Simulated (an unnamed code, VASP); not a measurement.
# SiC: VASP beside the unnamed code

File INCAR:

```
PREC = Accurate ; ENCUT = 520
EDIFF = 1E-6 ; ISMEAR = 0
SIGMA = 0.05 ; LREAL = Auto
LASPH = True ; NELM = 80
ALGO = Normal ; ISIF = 2
LWAVE = False ; LCHARG = True
GGA = PE ; LELF = True
LVHAR = True ; NBANDS = 46
```

File KPOINTS:

```
regular mesh
0
Gamma
  9 5 3
```

Contents of POSCAR:

```
SiC
1.0
    1.5458832036     -2.6775482513      0.0000000000
    0.0000000000      0.0000000000     -5.0740211774
   10.1413246258      5.8550965025      0.0000000000
Si C
8 8
Direct
    0.5000000000      0.9954364687      0.7621702591
    0.0000000000      0.9954364687      0.0762170259
    0.5000000000      0.9954364687      0.3048681036
    0.0000000000      0.9954364687      0.5335191814
    0.0000000000      0.4954364687      0.8383872851
    0.5000000000      0.4954364687      0.1524340519
    0.0000000000      0.4954364687      0.3810851296
    0.5000000000      0.4954364687      0.6097362074
    0.5000000000      0.6195635313      0.7621702591
    0.0000000000      0.6195635313      0.0762170259
    0.5000000000      0.6195635313      0.3048681036
    0.0000000000      0.6195635313      0.5335191814
    0.0000000000      0.1195635313      0.8383872851
    0.5000000000      0.1195635313      0.1524340519
    0.0000000000      0.1195635313      0.3810851296
    0.5000000000      0.1195635313      0.6097362074
```

Input for the unnamed code:

```yaml
crystal:
  lattice:
    - [1.5458832036, -2.6775482513, 0.0]
    - [0.0, 0.0, -5.0740211774]
    - [10.1413246258, 5.8550965025, 0.0]
  atoms:
    - { symbol: Si, position: [0.5, 0.9954364687, 0.7621702591] }
    - { symbol: Si, position: [0.0, 0.9954364687, 0.0762170259] }
    - { symbol: Si, position: [0.5, 0.9954364687, 0.3048681036] }
    - { symbol: Si, position: [0.0, 0.9954364687, 0.5335191814] }
    - { symbol: Si, position: [0.0, 0.4954364687, 0.8383872851] }
    - { symbol: Si, position: [0.5, 0.4954364687, 0.1524340519] }
    - { symbol: Si, position: [0.0, 0.4954364687, 0.3810851296] }
    - { symbol: Si, position: [0.5, 0.4954364687, 0.6097362074] }
    - { symbol: C, position: [0.5, 0.6195635313, 0.7621702591] }
    - { symbol: C, position: [0.0, 0.6195635313, 0.0762170259] }
    - { symbol: C, position: [0.5, 0.6195635313, 0.3048681036] }
    - { symbol: C, position: [0.0, 0.6195635313, 0.5335191814] }
    - { symbol: C, position: [0.0, 0.1195635313, 0.8383872851] }
    - { symbol: C, position: [0.5, 0.1195635313, 0.1524340519] }
    - { symbol: C, position: [0.0, 0.1195635313, 0.3810851296] }
    - { symbol: C, position: [0.5, 0.1195635313, 0.6097362074] }
basis:
  ecutwfc: 420
kpoints:
  mp_grid: { grid: [9, 5, 3] }
hamiltonian:
  xc: pbe
scf:
  occupations: { method: gaussian, width: 0.05 }
output:
  forces: true
  stress: true
  eigenvalues: true
```

Alike in both runs: task single point; functional PBE; k mesh 9 × 5 × 3; occupations gaussian, width 0.05 eV; no spin polarisation.

|  | VASP | unnamed code |
| --- | --- | --- |
| version | VASP 6.6.1 | unnamed code |
| potentials or method | VASP PAW PBE potentials, release 64 (Si, C) | scalar-relativistic, plane waves, PAW |
| plane-wave cutoff (eV) | 520 | 420 |
| valence electrons in the cell | 64 | 64 |

```tsv
	VASP	unnamed code	unnamed code less VASP
gap on the k mesh at the Fermi level (eV)	0.63	0.64	+0.009
least direct gap on the mesh (eV)	0.88	0.89	+0.009
pressure (GPa)	-4.8	-4.8	+0.05
traceless stress, the component that is largest in VASP (GPa)	-4.97	-4.93	+0.033
rms of the force components (eV/Å)	0.589	0.591	+0.0017
```

Atom by atom the forces differ by 0.005 eV/Å (rms over components). The functional is the same, so the differences come from potentials, cutoffs and numerics.

How long it took:

|  | VASP | unnamed code |
| --- | --- | --- |
| wall time | not given | 6.5 s |
| run on | 1 core | 2 threads |
| processor | AMD EPYC 9R45 (Zen 5) | Intel Xeon 6975P-C (Granite Rapids) |
| launch command | `mpirun -np 1 vasp_std > vasp.out` | `dft run input.yaml --threads 2 --pin off --max-ram 5120MiB --backend cpu --events-out ev --progress --plain --runs-dir out` |

Each time is that of a single run on a shared host, so it is rough. A run may also have computed things that aren't shown. The unnamed code was a development build. These times show the scale of the cost.
